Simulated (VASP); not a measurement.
Here is a VASP 6.6.1 calculation.

Contents of INCAR:

```
PREC     = Accurate       # precision mode
ENCUT    = 520            # plane-wave cutoff, eV
EDIFF    = 1E-6           # SCF threshold, eV
ISMEAR   = 0              # smearing method
SIGMA    = 0.05           # smearing width, eV
LREAL    = False          # projectors in reciprocal space
LASPH    = True           # aspherical terms in the spheres
NELM     = 120            # most SCF steps
ALGO     = Normal         # electronic algorithm
ISIF     = 2              # what is computed and relaxed
LWAVE    = False          # write WAVECAR
LCHARG   = True           # write CHGCAR
LDIPOL   = True         
IDIPOL   = 3            
DIPOL    = 0.5 0.5 0.491
GGA      = PE             # functional
LELF     = True           # ELF
LVHAR    = True         
LVACPOTAV= True         
NBANDS   = 19             # bands
GGA_COMPAT= False        
NELMDL   = -8
```

KPOINTS

```
regular mesh
0
Gamma
  5 5 1
```

Contents of POSCAR:

```
Mg2SO2
1.0
    2.9818692963      0.0000000000      0.0000000000
    1.4909346481      2.5823745613      0.0000000000
    0.0000000000      0.0000000000     18.6520291278
Mg O S
2 2 1
Direct
    0.0000000000      0.0000000000      0.3538489006
    0.3333333333      0.3333333333      0.4843808694
    0.6666666667      0.6666666667      0.4191148850
    1.0000000000      1.0000000000      0.5496468538
    1.0000000000      1.0000000000      0.6461510994
```

Potentials or basis: VASP PAW PBE potentials, release 64 (Mg, O, S).

Command:

```bash
$ cat potpaw_PBE.64/Mg/POTCAR potpaw_PBE.64/O/POTCAR potpaw_PBE.64/S/POTCAR > POTCAR
$ mpirun -np 1 vasp_std > vasp.out
```

Estimate the band gap on the k mesh.

zero (band 11 reaches 0.15 eV, above the bottom of band 12 at 0.06 eV).

Predict the largest force.

2.649 eV/Å.

Forces on the atoms (eV/Å):
```
Mg   0.000  0.000 -0.752
Mg   0.000  0.000  1.687
O    0.000  0.000  0.477
O    0.000  0.000  1.237
S    0.000  0.000 -2.649
```

Caveat: the k points lie up to 0.49 Å⁻¹ apart.

Cost: the PBE single point behind this (5 atoms in its input) took 19 s (wall time) on one MPI rank of Intel Xeon 6975P-C (Granite Rapids). The host was shared, so the time is rough.
